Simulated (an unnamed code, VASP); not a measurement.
## CuNiAu: VASP beside the unnamed code

```xyz
3
Lattice="2.7458 0.0000 0.0000 -1.3729 2.3780 0.0000 0.0000 0.0000 6.3410" Properties=species:S:1:pos:R:3 pbc="T T T"
Cu    0.0000    0.0000    2.2252
Ni    1.3729    0.7927    4.1294
Au    0.0000    1.5853    6.3274
```

Alike in both runs: task single point; functional PBE; k mesh 6 × 6 × 2; no spin polarisation.

|  | VASP | unnamed code |
| --- | --- | --- |
| version | VASP 6.6.1 | unnamed code |
| potentials or method | VASP PAW PBE potentials, release 64 (Cu, Ni, Au), cutoff 600 eV | scalar-relativistic, plane waves, PAW |
| occupations | fermi-dirac, width 0.0861733 eV | fermi-dirac |
| valence electrons in the cell | 32 | 56 |

The unnamed code gave:

```
gap on the k mesh at the Fermi level (eV)                     : none
pressure (GPa)                                                : 0.7
traceless stress, the component that is largest in VASP (GPa) : 1.46
rms of the force components (eV/Å)                            : 0.014
```

Task: What did VASP give for the same quantities?

Result: gap on the k mesh at the Fermi level (eV): none; pressure (GPa): 0.7; traceless stress, the component that is largest in VASP (GPa): 1.42; rms of the force components (eV/Å): 0.019.

Atom by atom the forces differ by 0.007 eV/Å (rms over components). A gap of «none» marks a metal or a gap that the smearing closes. VASP's potentials hold 32 valence electrons a cell and the unnamed code's 56, so a difference there can come from the potentials and not from the codes.

The k mesh is coarse, so the values compare programs but aren't converged. Spin-orbit coupling is off throughout.

Time and hardware:

- unnamed code: 1.8 s of wall time on 1 thread (processor not recorded), started by `dft run input.yaml --threads 1 --pin off --max-ram 1331MiB --backend cpu --events-out ev --progress --plain --runs-dir out`.

Each time is that of a single run on a shared host, so it is rough. A time includes anything else that the run computed. The unnamed code was a development build. These times show the scale of the cost.
